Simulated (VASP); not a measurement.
The system is LiTlS2.

```
Li S Tl
1.0
     4.06677    0.00000    0.00000
     0.00000    4.06677    0.00000
     0.00000    0.00000    5.71878
Li S Tl
1 2 1
Direct
  0.00000 0.00000 0.00000
  0.00000 0.50000 0.23090
  0.50000 0.00000 0.76910
  0.50000 0.50000 0.50000
```

Base run:

- Program: VASP 6.6.1
- Functional: r2SCAN
- Potentials or basis: VASP PAW PBE potentials, release 64 (Li_sv, S, Tl_d)
- Cutoff: 520 eV
- k mesh: 6 × 6 × 4
- Occupations: gaussian, width 0.01 eV
- Spin: no spin polarisation

Its results: band gap on the k mesh 1.22 eV.

**Question.** The run is repeated on the same cell with these changes: functional from r2SCAN to PBE; occupations from gaussian, width 0.01 eV to fermi-dirac, width 0.02 eV. What comes out?

**Answer.** Band gap on the k mesh 0.93 eV.

Caveats: spin-orbit coupling is left out, which moves the levels of the heavy elements.

A k mesh can miss the band edges.

Wall-clock times with 4 atoms in the input: PBE single point, 58 s; r2SCAN single point, 3.6 min. They ran on one MPI rank of Intel Xeon 8481C. Launch command: `mpirun -np 1 vasp_std > vasp.out`. Each time covers all that its run computed. The hosts were shared, so the times are rough.
